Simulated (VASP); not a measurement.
# Si16C16O (a cell with a defect) in VASP: single point with LDA

Aim: the single point of Si16C16O (a cell with a defect) with LDA.

Program: VASP 6.6.1. These are calculated values, not measurements. Logs are shortened: lines on timing, memory, paths and dates and some standing lists are left out, and cuts for length are marked.

### 1 The cell of the first run

The cell holds a defect, 33 atoms: a = 7.586 Å, b = 7.586 Å, c = 7.586 Å, α = 109.47°, β = 109.47°, γ = 109.47°.

### 2 Single point, LDA

File INCAR:

```
PREC     = Accurate       # precision mode
ENCUT    = 520            # plane-wave cutoff, eV
EDIFF    = 1E-6           # SCF threshold, eV
ISMEAR   = -1             # smearing method
SIGMA    = 0.01           # smearing width, eV
LREAL    = Auto         
LASPH    = True           # aspherical terms in the spheres
NELM     = 120            # most SCF steps
ALGO     = Normal         # electronic algorithm
ISIF     = 2              # what is computed and relaxed
LWAVE    = False          # write WAVECAR
LCHARG   = False          # write CHGCAR
GGA      = CA             # functional
NBANDS   = 89             # bands
GGA_COMPAT= False
```

File KPOINTS:

```
Automatic mesh
0
Gamma
  1 1 1
  0.25 0.25 0.25
```

File POSCAR:

```
Si16C16O
1.0
   -4.3797050000      4.3797050000     -4.3797050000
    4.3797050000      4.3797050000      4.3797050000
    4.3797050000     -4.3797050000     -4.3797050000
Si C O
16 16 1
Direct
   -0.0002374900     -0.0062377300      0.7409393600
    0.0029731000      0.2395319000      0.4960150300
    0.0408034500      0.4937516900      0.2819895500
    0.0027978200      0.7510304500     -0.0080391200
    0.2590043500      0.0008929100      0.5002083700
    0.2548266800      0.2395055700      0.2441253800
    0.2502186300      0.4938033900     -0.0084746100
    0.2571898100      0.7480458800      0.7502334000
    0.4997700000     -0.0062157700      0.2409565200
    0.4935065000      0.2365589800     -0.0132704200
    0.5036916200      0.4938342000      0.7448738800
    0.5090185400      0.7480088300      0.4983136300
    0.7519091300     -0.0133087500     -0.0068924900
    0.7455561900      0.2365070100      0.7346716800
    0.7504096900      0.4938009800      0.4914457700
    0.7507577100      0.7510224100      0.2439472600
    0.0035251100     -0.0021257200     -0.0100660100
    0.0008426200      0.2436714300      0.7442457200
    0.0068464200      0.4937528400      0.5043331000
    0.0095708200      0.7947187300      0.2507495000
    0.2446830800     -0.0102930700      0.7406394200
    0.2556260300      0.2480992600      0.4967803100
    0.2630595000      0.4937085600      0.2479238800
    0.2509157400      0.7438961400     -0.0056888600
    0.4994408600     -0.0102964700      0.4858737000
    0.5030934700      0.2437076000      0.2420357400
    0.4996454300      0.4938103200     -0.0065502000
    0.5013358400      0.7395960800      0.7424861000
    0.7487545500     -0.0021002000      0.2447156900
    0.7087018800      0.1929625000     -0.0501163900
    0.7523197600      0.4937766800      0.7409340000
    0.7531228400      0.7438507600      0.4920720400
   -0.1393520500      0.4938043100      0.1023875700
```

Potentials or basis: VASP PAW LDA potentials, release 64 (Si, C, O).

Run with:

```bash
cat potpaw_LDA.64/Si/POTCAR potpaw_LDA.64/C/POTCAR potpaw_LDA.64/O/POTCAR > POTCAR
mpirun -np 1 vasp_std > vasp.out
```

OUTCAR:

```text
PREC = Accurate
   ENCUT = 520
   EDIFF = 1E-6
   ISMEAR = -1
   LREAL = Auto
   LASPH = True
   NELM = 120
   ISIF = 2
   GGA = CA

 ion  position               nearest neighbor table
   1  1.000  0.994  0.741-  17 1.87  21 1.87  18 1.88  32 1.88   2 3.04  12 3.04  10 3.06   4 3.06
                            14 3.08  16 3.08  15 3.10   7 3.10   5 3.10  13 3.10   8 3.12   6 3.12
   2  0.003  0.240  0.496-  18 1.88  29 1.89  22 1.89  19 1.90   3 2.91  16 3.03   1 3.04   5 3.06
                             7 3.07  14 3.07  11 3.10  13 3.11   9 3.12   6 3.12  15 3.14
   3  0.041  0.494  0.282-  33 1.58  23 1.79  19 1.79  30 2.45  20 2.45  12 2.91   2 2.91   8 2.91
                             6 2.91  15 3.12   7 3.12
   4  0.003  0.751  0.992-  20 1.86  17 1.88  24 1.90  31 1.92  33 2.44  13 3.01   6 3.03   1 3.06
                             8 3.07   9 3.08  11 3.09  15 3.10  16 3.12   7 3.13   5 3.15
   5  0.259  0.001  0.500-  20 1.81  21 1.89  25 1.89  22 1.89  10 3.01  14 3.01  11 3.05   2 3.06
                             6 3.06   1 3.10   9 3.10   8 3.11  12 3.11  16 3.15   4 3.15
   6  0.255  0.240  0.244-  26 1.88  17 1.89  22 1.89  23 1.90   3 2.91   4 3.03   9 3.04   5 3.06
                            15 3.07  10 3.07  11 3.10  13 3.12   1 3.12   2 3.12   7 3.14
   7  0.250  0.494  0.992-  27 1.89  18 1.89  24 1.89  23 1.91   2 3.07   8 3.07   9 3.10   1 3.10
                            11 3.10  10 3.10  16 3.10   3 3.12   4 3.13  14 3.13  12 3.14   6 3.14
   8  0.257  0.748  0.750-  24 1.88  21 1.89  28 1.89  19 1.90   3 2.91  10 3.03   9 3.04  13 3.06
                             7 3.07   4 3.07  11 3.10   5 3.11   1 3.12  12 3.12  15 3.14
   9  0.500  0.994  0.241-  29 1.87  25 1.87  26 1.88  24 1.88   6 3.04   8 3.04  14 3.06  16 3.06
                             4 3.08  10 3.08   7 3.10  15 3.10  13 3.10   5 3.10  12 3.12   2 3.12
  10  0.494  0.237  0.987-  30 1.86  21 1.88  26 1.90  27 1.92  33 2.44   5 3.01   8 3.03   1 3.06
                             6 3.07   9 3.08  11 3.09   7 3.10  14 3.12  15 3.13  13 3.15
  11  0.504  0.494  0.745-  22 1.88  28 1.88  27 1.90  31 1.90  13 3.05   5 3.05  16 3.09   4 3.09
                            10 3.09  14 3.09   7 3.10  15 3.10   8 3.10   2 3.10  12 3.10   6 3.10
  12  0.509  0.748  0.498-  32 1.88  25 1.89  28 1.89  23 1.90   3 2.91  14 3.03   1 3.04  13 3.07
                            15 3.07  16 3.07  11 3.10   5 3.11   9 3.12   8 3.12   7 3.14
  13  0.752  0.987  0.993-  30 1.81  29 1.89  17 1.89  28 1.89  16 3.01   4 3.01  11 3.05   8 3.06
                            12 3.07   9 3.10   1 3.10   2 3.11   6 3.12  14 3.15  10 3.15
  14  0.746  0.237  0.735-  30 1.86  25 1.88  18 1.90  31 1.92  33 2.44   5 3.01  12 3.03   9 3.06
                             2 3.07   1 3.08  11 3.09  15 3.10  10 3.12   7 3.13  13 3.15
  15  0.750  0.494  0.491-  31 1.89  32 1.89  26 1.89  19 1.92   6 3.07  12 3.07   1 3.10   9 3.10
                            11 3.10   4 3.10  14 3.10   3 3.12  10 3.13  16 3.13   8 3.14   2 3.14
  16  0.751  0.751  0.244-  20 1.86  29 1.88  32 1.90  27 1.92  33 2.44  13 3.01   2 3.03   9 3.06
                            12 3.07   1 3.08  11 3.09   7 3.10   4 3.12  15 3.13   5 3.15
  17  0.004  0.998  0.990-   1 1.87   4 1.88  13 1.89   6 1.89
  18  0.001  0.244  0.744-   2 1.88   1 1.88   7 1.89  14 1.90
  19  0.007  0.494  0.504-   3 1.79   2 1.90   8 1.90  15 1.92
  20  0.010  0.795  0.251-   5 1.81   4 1.86  16 1.86  33 1.86   3 2.45
  21  0.245  0.990  0.741-   1 1.87  10 1.88   5 1.89   8 1.89
  22  0.256  0.248  0.497-  11 1.88   5 1.89   6 1.89   2 1.89
  23  0.263  0.494  0.248-   3 1.79   6 1.90  12 1.90   7 1.91
  24  0.251  0.744  0.994-   8 1.88   9 1.88   7 1.89   4 1.90
  25  0.499  0.990  0.486-   9 1.87  14 1.88   5 1.89  12 1.89
  26  0.503  0.244  0.242-   6 1.88   9 1.88  15 1.89  10 1.90
  27  0.500  0.494  0.993-   7 1.89  11 1.90  16 1.92  10 1.92
  28  0.501  0.740  0.742-  11 1.88  13 1.89  12 1.89   8 1.89
  29  0.749  0.998  0.245-   9 1.87  16 1.88  13 1.89   2 1.89
  30  0.709  0.193  0.950-  13 1.81  14 1.86  10 1.86  33 1.86   3 2.45
  31  0.752  0.494  0.741-  15 1.89  11 1.90   4 1.92  14 1.92
  32  0.753  0.744  0.492-  12 1.88   1 1.88  15 1.89  16 1.90
  33  0.861  0.494  0.102-   3 1.58  30 1.86  20 1.86  16 2.44  10 2.44   4 2.44  14 2.44

  LATTYP: Found a body centered cubic cell.
 ALAT       =     8.7594100000

  Lattice vectors:

 A1 = (  -4.3797050000,   4.3797050000,  -4.3797050000)
 A2 = (   4.3797050000,   4.3797050000,   4.3797050000)
 A3 = (   4.3797050000,  -4.3797050000,  -4.3797050000)

Analysis of symmetry for initial positions (statically):
=====================================================================
 Subroutine PRICEL returns:
 Original cell was already a primitive cell.

 Routine SETGRP: Setting up the symmetry group for a
 body centered cubic supercell.

 Subroutine GETGRP returns: Found  1 space group operations
 (whereof  1 operations were pure point group operations)
 out of a pool of 48 trial point group operations.

The static configuration has the point symmetry C_1 .
[... 110 lines left out ...]
 generate k-points for:    1    1    1

 Generating k-lattice:

  Cartesian coordinates                     Fractional coordinates (reciprocal lattice)
     0.000000000  0.114162940 -0.114162940     1.000000000  0.000000000  0.000000000
     0.114162940  0.114162940  0.000000000     0.000000000  1.000000000  0.000000000
     0.114162940  0.000000000 -0.114162940     0.000000000  0.000000000  1.000000000

  Length of vectors
     0.161450778  0.161450778  0.161450778

  Shift w.r.t. Gamma in fractional coordinates (k-lattice)
     0.250000000  0.250000000  0.250000000

 Subroutine IBZKPT returns following result:
 ===========================================

 Found      1 irreducible k-points:

 Following reciprocal coordinates:
            Coordinates               Weight
  0.250000  0.250000  0.250000      2.000000
   k-points           NKPTS =      1   k-points in BZ     NKDIM =      1   number of bands    NBANDS=     89
   number of dos      NEDOS =    301   number of ions     NIONS =     33
   total plane-waves  NPLWV = 175616
   dimension x,y,z NGX =    56 NGY =   56 NGZ =   56
   dimension x,y,z NGXF=   112 NGYF=  112 NGZF=  112
   ions per type =              16  16   1
   NGX,Y,Z   is equivalent  to a cutoff of  12.27, 12.27, 12.27 a.u.
   NGXF,Y,Z  is equivalent  to a cutoff of  24.55, 24.55, 24.55 a.u.
 SYSTEM =  unknown system
   PREC   = accura    normal or accurate (medium, high low for compatibility)
   ISTART =      0    job   : 0-new  1-cont  2-samecut
   ICHARG =      2    charge: 1-file 2-atom 10-const
   ISPIN  =      1    spin polarized calculation?
   LNONCOLLINEAR =      F non collinear calculations
   LSORBIT =      F    spin-orbit coupling
   LASPH  =      T    aspherical Exc in radial PAW
   ENCUT  =  520.0 eV  38.22 Ry    6.18 a.u.  14.10 14.10 14.10*2*pi/ulx,y,z
   NELM   =    120;   NELMIN=  2; NELMDL= -5     # of ELM steps
   EDIFF  = 0.1E-05   stopping-criterion for ELM
   LREAL  =      T    real-space projection
   EDIFFG = 0.1E-04   stopping-criterion for IOM
   NSW    =      0    number of steps for IOM
   IBRION =     -1    ionic relax: 0-MD 1-quasi-New 2-CG
   NFREE  =      0    steps in history (QN), initial steepest desc. (CG)
   ISIF   =      2    stress and relaxation
   ISYM   =      2    0-nonsym 1-usesym 2-fastsym
   POTIM  = 0.5000    time-step for ionic-motion
   TEBEG  =    0.0;   TEEND  =   0.0 temperature during run
   PSTRESS=    0.0 pullay stress
   NELECT =     134.0000    total number of electrons
   NUPDOWN=      -1.0000    fix difference up-down
   EMIN   =  10.00;   EMAX   =-10.00  energy-range for DOS
   EFERMI =   0.00;   METHOD = LEGACY
   ISMEAR =    -1;   SIGMA  =   0.01  broadening in eV -4-tet -1-fermi 0-gaus
   EFERMI_NEDOS =   21; number of points for ismear=-14 and -15
   IALGO  =     38    algorithm
   IMIX   =      4    mixing-type and parameters
     AMIX     =   0.40;   BMIX     =  1.00
     AMIX_MAG =   1.60;   BMIX_MAG =  1.00
  volume/ion in A,a.u.               =      10.18        68.72
  Fermi-wavevector in a.u.,A,eV,Ry     =   1.204976  2.277074 19.755198  1.451966
  Thomas-Fermi vector in A             =   2.340685
   LORBIT       =      0    0 simple, 1 ext, 2 COOP (PROOUT), +10 PAW based schemes
   GGA     = CA    functional components
   LHFCALC =     F    Hartree Fock is set to
   AEXX    =    0.0000 exact exchange contribution
   IVDW    =     0    specifies the selected vdW correction
   LEPSILON=     F    determine dielectric tensor
   LRPA    =     F    only Hartree local field effects (RPA)
 non-spin polarized calculation
  energy-cutoff  :      520.00
  volume of cell :      336.04
 maximum number of plane-waves:      9024
 NGX is ok and might be reduce to    56

 number of electron     134.0000000 magnetization

 Free energy of the ion-electron system (eV)
  ---------------------------------------------------
  ext. energy  EPLUGINS =         0.00000000
  ---------------------------------------------------
  free energy    TOTEN  =      -267.09841037 eV

  energy without entropy =     -267.09841037  energy(sigma->0) =     -267.09841037

 E-fermi :   9.0525     XC(G=0): -11.6031

 val. band max:        8.7409111436   @ k =   0.2500   0.2500   0.2500
 cond. band min:      10.2704755390   @ k =   0.2500   0.2500   0.2500
 fundamental gap:      1.5295643955
 Fermi energy:         9.0524716010

 k-point     1 :       0.2500    0.2500    0.2500
  band No.  band energies     occupation
      1     -12.2613      2.00000
      2      -6.1843      2.00000
      3      -6.1061      2.00000
      4      -6.0511      2.00000
      5      -5.3843      2.00000
      6      -3.7511      2.00000
[... 71 lines left out ...]
     78      12.1325      0.00000
     79      12.4977      0.00000
 [bands above 79 left out]

------------------------ aborting loop because EDIFF is reached ----------------------------------------

  FORCE on cell =-STRESS in cart. coord.  units (eV):
  Direction    XX          YY          ZZ          XY          YZ          ZX
  --------------------------------------------------------------------------------------
  -------------------------------------------------------------------------------------
  Total       -2.4812942     -2.4561050      3.3174387      7.6453079     -0.0074610      0.0044748
  in kB      -11.8302595    -11.7101633     15.8168108     36.4511298     -0.0355723      0.0213348
  external PRESSURE =      -2.5745373 kB  Pullay stress =       0.0000000 kB

 VOLUME and BASIS-vectors are now :
 -----------------------------------------------------------------------------
  energy-cutoff  :      520.00
  volume of cell :      336.04
      direct lattice vectors                 reciprocal lattice vectors
    -4.379705000  4.379705000 -4.379705000     0.000000000  0.114162940 -0.114162940
     4.379705000  4.379705000  4.379705000     0.114162940  0.114162940  0.000000000
     4.379705000 -4.379705000 -4.379705000     0.114162940  0.000000000 -0.114162940

 POSITION                                       TOTAL-FORCE (eV/Angst)
 -----------------------------------------------------------------------------------
      3.21882      5.48595     -3.27138        -0.000765     -0.000022     -0.007717
      3.20846     -1.11030     -1.13634         0.013911     -0.008979      0.003195
      3.21881      1.10616      0.74875        -0.000048     -0.004316      0.131357
      7.62153     -1.04295     -1.06746         0.020051     -0.030887     -0.013612
      1.06031     -1.05249     -3.32122        -0.001042     -0.002163      0.037506
      1.00210      1.09583     -1.13630        -0.008593      0.015671      0.003122
[... 25 lines left out ...]
      2.11452      4.40117     -2.19574         0.021562     -0.000525     -0.000879
     -1.15824      5.48367     -2.05509        -0.007261      0.002290     -0.144031
 -----------------------------------------------------------------------------------
    total drift:                                0.024348      0.009846     -0.007787

  FREE ENERGIE OF THE ION-ELECTRON SYSTEM (eV)
  ---------------------------------------------------
  free  energy   TOTEN  =      -267.0984103699 eV

  energy  without entropy=     -267.0984103699  energy(sigma->0) =     -267.09841037
```

Run time: 97 s. Hardware: 1 thread of Intel Xeon (Emerald Rapids), shared host; peak memory 0.32 GiB.

Results:

```yaml
Free_energy: -267.0984 eV
Pressure: -0.3 GPa
Largest_force: 0.144 eV/Å
Band_gap_on_the_k_mesh: 1.53 eV
```

Forces on the atoms (eV/Å):
```
Si  -0.001  0.000 -0.008
Si   0.014 -0.009  0.003
Si   0.000 -0.004  0.131
Si   0.020 -0.031 -0.014
Si  -0.001 -0.002  0.038
Si  -0.009  0.016  0.003
Si   0.002 -0.006  0.006
Si   0.007 -0.013  0.000
Si  -0.001  0.001 -0.007
Si  -0.019  0.033 -0.018
Si  -0.001 -0.001 -0.009
Si  -0.013  0.008 -0.004
Si   0.003  0.006  0.039
Si   0.032 -0.022 -0.018
Si  -0.008  0.005  0.005
Si  -0.031  0.019 -0.017
C   -0.010 -0.017 -0.012
C   -0.018  0.004  0.009
C   -0.056  0.061  0.008
C   -0.078 -0.078  0.035
C    0.006  0.012 -0.007
C   -0.011 -0.014 -0.005
C    0.069 -0.044  0.011
C    0.002  0.019  0.003
C    0.008  0.010 -0.006
C    0.004 -0.019  0.004
C   -0.015  0.019 -0.018
C    0.002  0.002 -0.011
C   -0.011 -0.017 -0.018
C    0.077  0.075  0.034
C    0.020 -0.017 -0.014
C    0.022 -0.001 -0.001
O   -0.007  0.002 -0.144
```

Stress tensor (GPa, compression positive):
```
-1.18  3.65  0.00
 3.65 -1.17  0.00
 0.00  0.00  1.58
```

Caveat: the k points lie up to 1.01 Å⁻¹ apart, too coarse for converged energies, forces and pressures.
